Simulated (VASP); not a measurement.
A run of VASP 6.6.1 is set up as follows.

File INCAR:

```
PREC     = Accurate       # precision mode
ENCUT    = 500            # plane-wave cutoff, eV
EDIFF    = 1E-6           # SCF threshold, eV
ISMEAR   = 0              # smearing method
SIGMA    = 0.054          # smearing width, eV
LREAL    = F              # projectors in reciprocal space
LASPH    = T              # aspherical terms in the spheres
NELM     = 120            # most SCF steps
ALGO     = Normal         # electronic algorithm
ISIF     = 2              # what is computed and relaxed
LWAVE    = F              # write WAVECAR
LCHARG   = F              # write CHGCAR
GGA      = PE             # functional
NBANDS   = 19             # bands
ISYM     = 0            
GGA_COMPAT= F
```

The input KPOINTS:

```
regular mesh
0
Gamma
  4 4 2
```

The input POSCAR:

```
SrCl2
1.0
    0.0000000000      3.4336106803      3.4336106803
    3.4336106803      0.0000000000      3.4336106803
    3.4336106803      3.4336106803      0.0000000000
Sr Cl
1 2
Direct
    0.0000000000      0.0000000000      0.0000000000
    0.2500000000      0.2500000000      0.2500000000
    0.7500000000      0.7500000000      0.7500000000
```

Potentials or basis: VASP PAW PBE potentials, release 64 (Sr_sv, Cl).

Command:

```bash
$ cat potpaw_PBE.64/Sr_sv/POTCAR potpaw_PBE.64/Cl/POTCAR > POTCAR
$ mpirun -np 1 vasp_std > vasp.out
```

(1) What does it give for the band gap on the k mesh?

(2) Estimate the pressure.

Results:

(1) 5.48 eV.

(2) 3.1 GPa.

Caveat: the k points lie up to 0.65 Å⁻¹ apart.

The PBE single point behind this (3 atoms in its input) took 45 s on one MPI rank of Intel Xeon 8259CL. The host was shared, so the time is rough.
